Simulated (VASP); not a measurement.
# Mo7S16 (a cell with a defect) in VASP: single point with PBE

Aim: the single point of Mo7S16 (a cell with a defect) with PBE.

All numbers are computed with VASP 6.6.1; they aren't measurements. Logs are shortened: lines on timing, memory, paths and dates and some standing lists are left out, and cuts for length are marked.

### Step 1. The cell of the first run

The cell holds a defect, 23 atoms: a = 6.338 Å, b = 6.338 Å, c = 12.324 Å, α = 90.00°, β = 90.00°, γ = 120.00°.

### Step 2. Single point, PBE, collinear spin (atoms taken out, then relaxed in part)

The input, INCAR:

```
SYSTEM = Mo7S16
PREC = Accurate
ENCUT = 520
EDIFF = 1E-6
ISMEAR = -1
SIGMA = 0.01
LREAL = Auto
LASPH = .True.
NELM = 150
ALGO = Normal
ISIF = 2
LWAVE = .False.
LCHARG = .False.
ISPIN = 2
MAGMOM = 0 0 0 0 0 0 0 0 0 0 0 0.5 0.5 0.5 0 0 0 0 0 0.5 0.5 0.5 0
LORBIT = 11
LMAXMIX = 4
GGA = PE
NBANDS = 118
NELECT = 196.0
KPAR = 4
```

The input, KPOINTS:

```
Automatic mesh
0
Gamma
  4 4 2
  0 0 0
```

The input, POSCAR:

```
Mo7S16
1.0
    6.3380000000      0.0000000000      0.0000000000
   -3.1690000000      5.4888690092      0.0000000000
    0.0000000000      0.0000000000     12.3240000000
Mo S
7 16
Direct
    0.1683933550      0.8341966775      0.2500000000
    0.6658033225      0.3316066450      0.2500000000
    0.6658033225      0.8341966775      0.2500000000
    0.3334793657      0.1665206343      0.7500000000
    0.3334793657      0.6669587313      0.7500000000
    0.8330412687      0.1665206343      0.7500000000
    0.8333333333      0.6666666667      0.7500000000
    0.1666666667      0.3333333333      0.6226673026
    0.1670710834      0.8335355417      0.6220828837
    0.6664644583      0.3329289166      0.6220828837
    0.6664644583      0.8335355417      0.6220828837
    0.3305286368      0.1694713632      0.1266898467
    0.3305286368      0.6610572736      0.1266898467
    0.8389427264      0.1694713632      0.1266898467
    0.8333333333      0.6666666667      0.1241539273
    0.1666666667      0.3333333333      0.8773326974
    0.1670710834      0.8335355417      0.8779171163
    0.6664644583      0.3329289166      0.8779171163
    0.6664644583      0.8335355417      0.8779171163
    0.3305286368      0.1694713632      0.3733101533
    0.3305286368      0.6610572736      0.3733101533
    0.8389427264      0.1694713632      0.3733101533
    0.8333333333      0.6666666667      0.3758460727
```

Potentials or basis: VASP PAW PBE potentials, release 64 (Mo_sv, S).

Command:

```console
> cat potpaw_PBE.64/Mo_sv/POTCAR potpaw_PBE.64/S/POTCAR > POTCAR
> mpirun -np 4 vasp_std > vasp.out
```

OUTCAR:

```text
SYSTEM = Mo7S16
   PREC = Accurate
   ENCUT = 520
   EDIFF = 1E-6
   ISMEAR = -1
   LREAL = Auto
   LASPH = .True.
   NELM = 150
   ISIF = 2
   ISPIN = 2
   LORBIT = 11
   GGA = PE
   NELECT = 196.0

 ion  position               nearest neighbor table
   1  0.168  0.834  0.250-  13 2.39  21 2.39  20 2.39  12 2.39  15 2.41  23 2.41   3 3.15   2 3.15
                             3 3.19   2 3.19
   2  0.666  0.332  0.250-  12 2.39  14 2.39  20 2.39  22 2.39  15 2.41  23 2.41   1 3.15   3 3.15
                             1 3.19   3 3.19
   3  0.666  0.834  0.250-  13 2.39  21 2.39  14 2.39  22 2.39  15 2.41  23 2.41   1 3.15   2 3.15
                             1 3.19   2 3.19
   4  0.333  0.167  0.750-   8 2.41  16 2.41  10 2.41  18 2.41  17 2.41   9 2.41   6 3.17   5 3.17
                             7 3.17   7 3.17   6 3.17   5 3.17
   5  0.333  0.667  0.750-   8 2.41  16 2.41  11 2.41  19 2.41  17 2.41   9 2.41   4 3.17   6 3.17
                             7 3.17   7 3.17   4 3.17   6 3.17
   6  0.833  0.167  0.750-   8 2.41  16 2.41  11 2.41  19 2.41  18 2.41  10 2.41   4 3.17   5 3.17
                             7 3.17   7 3.17   4 3.17   5 3.17
   7  0.833  0.667  0.750-  11 2.42  19 2.42  17 2.42   9 2.42  18 2.42  10 2.42   5 3.17   6 3.17
                             4 3.17   4 3.17   5 3.17   6 3.17
   8  0.167  0.333  0.623-   4 2.41   6 2.41   5 2.41
   9  0.167  0.834  0.622-   4 2.41   5 2.41   7 2.42
  10  0.666  0.333  0.622-   4 2.41   6 2.41   7 2.42
  11  0.666  0.834  0.622-   5 2.41   6 2.41   7 2.42
  12  0.331  0.169  0.127-   2 2.39   1 2.39
  13  0.331  0.661  0.127-   3 2.39   1 2.39
  14  0.839  0.169  0.127-   2 2.39   3 2.39
  15  0.833  0.667  0.124-   3 2.41   1 2.41   2 2.41
  16  0.167  0.333  0.877-   4 2.41   6 2.41   5 2.41
  17  0.167  0.834  0.878-   4 2.41   5 2.41   7 2.42
  18  0.666  0.333  0.878-   4 2.41   6 2.41   7 2.42
  19  0.666  0.834  0.878-   5 2.41   6 2.41   7 2.42
  20  0.331  0.169  0.373-   2 2.39   1 2.39
  21  0.331  0.661  0.373-   3 2.39   1 2.39
  22  0.839  0.169  0.373-   2 2.39   3 2.39
  23  0.833  0.667  0.376-   3 2.41   1 2.41   2 2.41

  LATTYP: Found a hexagonal cell.
 ALAT       =     6.3380000000
 C/A-ratio  =     1.9444619754

  Lattice vectors:

 A1 = (   6.3380000000,   0.0000000000,   0.0000000000)
 A2 = (  -3.1690000000,   5.4888690092,   0.0000000000)
 A3 = (   0.0000000000,   0.0000000000,  12.3240000000)

Analysis of symmetry for initial positions (statically):
=====================================================================
 Subroutine PRICEL returns:
 Original cell was already a primitive cell.

 Routine SETGRP: Setting up the symmetry group for a
 hexagonal supercell.

 Subroutine GETGRP returns: Found 12 space group operations
 (whereof  2 operations were pure point group operations)
 out of a pool of 24 trial point group operations.

The static configuration has the point symmetry C_1h.
 The point group associated with its full space group is D_3h.

Analysis of symmetry for dynamics (positions and initial velocities):
=====================================================================
 Subroutine PRICEL returns:
 Original cell was already a primitive cell.

 Routine SETGRP: Setting up the symmetry group for a
 hexagonal supercell.

 Subroutine GETGRP returns: Found 12 space group operations
 (whereof  2 operations were pure point group operations)
 out of a pool of 24 trial point group operations.

The dynamic configuration has the point symmetry C_1h.
 The point group associated with its full space group is D_3h.

Analysis of structural, dynamic, and magnetic symmetry:
=====================================================================
 Subroutine PRICEL returns:
 Original cell was already a primitive cell.

 Routine SETGRP: Setting up the symmetry group for a
 hexagonal supercell.

 Subroutine GETGRP returns: Found 12 space group operations
 (whereof  2 operations were pure point group operations)
 out of a pool of 24 trial point group operations.

The overall configuration has the point symmetry C_1h.
 The point group associated with its full space group is D_3h.

 Subroutine INISYM returns: Found 12 space group operations
 (whereof  2 operations are pure point group operations),
 and found     1 'primitive' translations

----------------------------------------------------------------------------------------

                                     Primitive cell

  volume of cell :     428.7329

  direct lattice vectors                    reciprocal lattice vectors
     6.338000000  0.000000000  0.000000000     0.157778479  0.091093447  0.000000000
    -3.169000000  5.488869009  0.000000000     0.000000000  0.182186895  0.000000000
[... 79 lines left out ...]

 Found      8 irreducible k-points:

 Following reciprocal coordinates:
            Coordinates               Weight
  0.000000  0.000000  0.000000      1.000000
  0.250000  0.000000  0.000000      6.000000
  0.500000  0.000000  0.000000      3.000000
  0.250000  0.250000  0.000000      6.000000
  0.000000  0.000000  0.500000      1.000000
  0.250000  0.000000  0.500000      6.000000
  0.500000  0.000000  0.500000      3.000000
  0.250000  0.250000  0.500000      6.000000
   k-points           NKPTS =      8   k-points in BZ     NKDIM =      8   number of bands    NBANDS=    118
   number of dos      NEDOS =    301   number of ions     NIONS =     23
   total plane-waves  NPLWV = 221184
   dimension x,y,z NGX =    48 NGY =   48 NGZ =   96
   dimension x,y,z NGXF=    96 NGYF=   96 NGZF=  192
   ions per type =               7  16
   NGX,Y,Z   is equivalent  to a cutoff of  12.59, 12.59, 12.95 a.u.
   NGXF,Y,Z  is equivalent  to a cutoff of  25.18, 25.18, 25.90 a.u.
 SYSTEM =  Mo7S16
   PREC   = accura    normal or accurate (medium, high low for compatibility)
   ISTART =      0    job   : 0-new  1-cont  2-samecut
   ICHARG =      2    charge: 1-file 2-atom 10-const
   ISPIN  =      2    spin polarized calculation?
   LNONCOLLINEAR =      F non collinear calculations
   LSORBIT =      F    spin-orbit coupling
   LASPH  =      T    aspherical Exc in radial PAW
   ENCUT  =  520.0 eV  38.22 Ry    6.18 a.u.  11.78 11.78 22.91*2*pi/ulx,y,z
   NELM   =    150;   NELMIN=  2; NELMDL= -5     # of ELM steps
   EDIFF  = 0.1E-05   stopping-criterion for ELM
   LREAL  =      T    real-space projection
   EDIFFG = 0.1E-04   stopping-criterion for IOM
   NSW    =      0    number of steps for IOM
   IBRION =     -1    ionic relax: 0-MD 1-quasi-New 2-CG
   NFREE  =      0    steps in history (QN), initial steepest desc. (CG)
   ISIF   =      2    stress and relaxation
   ISYM   =      2    0-nonsym 1-usesym 2-fastsym
   POTIM  = 0.5000    time-step for ionic-motion
   TEBEG  =    0.0;   TEEND  =   0.0 temperature during run
   PSTRESS=    0.0 pullay stress
   NELECT =     196.0000    total number of electrons
   NUPDOWN=      -1.0000    fix difference up-down
   EMIN   =  10.00;   EMAX   =-10.00  energy-range for DOS
   EFERMI =   0.00;   METHOD = LEGACY
   ISMEAR =    -1;   SIGMA  =   0.01  broadening in eV -4-tet -1-fermi 0-gaus
   EFERMI_NEDOS =   21; number of points for ismear=-14 and -15
   IALGO  =     38    algorithm
   IMIX   =      4    mixing-type and parameters
     AMIX     =   0.40;   BMIX     =  1.00
     AMIX_MAG =   1.60;   BMIX_MAG =  1.00
  volume/ion in A,a.u.               =      18.64       125.79
  Fermi-wavevector in a.u.,A,eV,Ry     =   1.261144  2.383216 21.639842  1.590484
  Thomas-Fermi vector in A             =   2.394618
   LORBIT       =     11    0 simple, 1 ext, 2 COOP (PROOUT), +10 PAW based schemes
   GGA     = PE    functional components
   LHFCALC =     F    Hartree Fock is set to
   AEXX    =    0.0000 exact exchange contribution
   IVDW    =     0    specifies the selected vdW correction
   LEPSILON=     F    determine dielectric tensor
   LRPA    =     F    only Hartree local field effects (RPA)
 spin polarized calculation
  energy-cutoff  :      520.00
  volume of cell :      428.73
 maximum number of plane-waves:     11595
 NGX is ok and might be reduce to    48

 number of electron     195.9999991 magnetization       0.0000234

 Free energy of the ion-electron system (eV)
  ---------------------------------------------------
  ext. energy  EPLUGINS =         0.00000000
  ---------------------------------------------------
  free energy    TOTEN  =      -142.73752004 eV

  energy without entropy =     -142.73295650  energy(sigma->0) =     -142.73523827

 E-fermi :   7.3667     XC(G=0): -10.6221

 val. band max:        7.3487755942   @ k =   0.5000   0.0000   0.0000
 cond. band min:       7.3684504281   @ k =   0.2500   0.2500   0.0000
 fundamental gap:      0.0196748339
 Fermi energy:         7.3667428044

 spin component 1

 k-point     1 :       0.0000    0.0000    0.0000
  band No.  band energies     occupation
      1     -55.2414      1.00000
      2     -55.2057      1.00000
      3     -55.2057      1.00000
      4     -55.1846      1.00000
      5     -54.0404      1.00000
      6     -54.0103      1.00000
[... 893 lines left out ...]
    109       8.3889      0.00000
    110       8.5439      0.00000
 Fermi energy:         7.3667428044

 spin component 2

 k-point     1 :       0.0000    0.0000    0.0000
  band No.  band energies     occupation
      1     -55.2414      1.00000
      2     -55.2057      1.00000
      3     -55.2057      1.00000
      4     -55.1845      1.00000
      5     -54.0404      1.00000
      6     -54.0102      1.00000
[... 893 lines left out ...]
    109       8.3889      0.00000
    110       8.5439      0.00000
 [bands above 110 left out]

------------------------ aborting loop because EDIFF is reached ----------------------------------------

  FORCE on cell =-STRESS in cart. coord.  units (eV):
  Direction    XX          YY          ZZ          XY          YZ          ZX
  --------------------------------------------------------------------------------------
  -------------------------------------------------------------------------------------
  Total       28.1549733     28.1549733     26.2939722     -0.0000000     -0.0000000      0.0000000
  in kB      105.2153033    105.2153033     98.2607311     -0.0000000     -0.0000000      0.0000000
  external PRESSURE =     102.8971126 kB  Pullay stress =       0.0000000 kB

 VOLUME and BASIS-vectors are now :
 -----------------------------------------------------------------------------
  energy-cutoff  :      520.00
  volume of cell :      428.73
      direct lattice vectors                 reciprocal lattice vectors
     6.338000000  0.000000000  0.000000000     0.157778479  0.091093447  0.000000000
    -3.169000000  5.488869009  0.000000000     0.000000000  0.182186895  0.000000000
     0.000000000  0.000000000 12.324000000     0.000000000  0.000000000  0.081142486

 POSITION                                       TOTAL-FORCE (eV/Angst)
 -----------------------------------------------------------------------------------
     -1.57629      4.57880      3.08100         0.012979      0.007493     -0.000000
      3.16900      1.82015      3.08100        -0.000000     -0.014986     -0.000000
      1.57629      4.57880      3.08100        -0.012979      0.007493     -0.000000
      1.58589      0.91401      9.24300        -0.000333      0.000192     -0.000000
      0.00000      3.66085      9.24300        -0.000000     -0.000385     -0.000000
      4.75211      0.91401      9.24300         0.000333      0.000192     -0.000000
[... 15 lines left out ...]
      4.78016      0.93021      4.60067        -0.010699     -0.006177     -0.010374
      3.16900      3.65925      4.63193        -0.000000      0.000000      0.011026
 -----------------------------------------------------------------------------------
    total drift:                               -0.000001      0.000000      0.000000

  FREE ENERGIE OF THE ION-ELECTRON SYSTEM (eV)
  ---------------------------------------------------
  free  energy   TOTEN  =      -142.7375200378 eV

  energy  without entropy=     -142.7329565028  energy(sigma->0) =     -142.73523827

 total charge

# of ion       s       p       d       tot
------------------------------------------
    1        2.302   6.223   3.968  12.493
    2        2.302   6.223   3.968  12.493
    3        2.302   6.223   3.968  12.493
    4        2.291   6.219   3.993  12.503
    5        2.291   6.219   3.993  12.503
    6        2.291   6.219   3.993  12.503
[... 15 lines left out ...]
   22        1.369   2.333   0.000   3.703
   23        1.360   2.373   0.000   3.733
--------------------------------------------------
tot         37.972  81.066  27.873 146.911

 magnetization (x)

# of ion       s       p       d       tot
------------------------------------------
    1        0.000   0.000   0.000   0.000
    2        0.000   0.000   0.000   0.000
    3        0.000   0.000   0.000   0.000
    4        0.000   0.000   0.000   0.000
    5        0.000   0.000   0.000   0.000
    6        0.000   0.000   0.000   0.000
[... 15 lines left out ...]
   22       -0.000  -0.000   0.000  -0.000
   23        0.000  -0.000   0.000  -0.000
--------------------------------------------------
tot         -0.000  -0.000   0.000  -0.000
```

Wall time 13 min (4 MPI ranks of Intel Xeon Platinum 8375C at 2.90GHz (Ice Lake), shared host); peak memory 1 GiB.

What came out:

* Free energy: -142.7375 eV
* Largest force: 0.016 eV/Å
* Net moment: 0.00 μB per cell
* Valence electrons inside the program's atomic spheres: Mo 12.49, 12.50 (each value once); S 3.72, 3.70, 3.73 (each value once)

Forces on the atoms (eV/Å):
```
Mo   0.013  0.007  0.000
Mo   0.000 -0.015  0.000
Mo  -0.013  0.007  0.000
Mo   0.000  0.000  0.000
Mo   0.000  0.000  0.000
Mo   0.000  0.000  0.000
Mo   0.000  0.000  0.000
S    0.000  0.000  0.007
S   -0.001 -0.001  0.009
S    0.000  0.001  0.009
S    0.001 -0.001  0.009
S    0.011 -0.006  0.010
S    0.000  0.012  0.010
S   -0.011 -0.006  0.010
S    0.000  0.000 -0.011
S    0.000  0.000 -0.007
S   -0.001 -0.001 -0.009
S    0.000  0.001 -0.009
S    0.001 -0.001 -0.009
S    0.011 -0.006 -0.010
S    0.000  0.012 -0.010
S   -0.011 -0.006 -0.010
S    0.000  0.000  0.011
```

Caveat: the cell carries a net charge on a neutralising background, which shifts energy and pressure; the cell differs from its parent crystal (atoms taken out, then relaxed in part); the cell is charged against a uniform background, so pressure and absolute levels hang on convention.
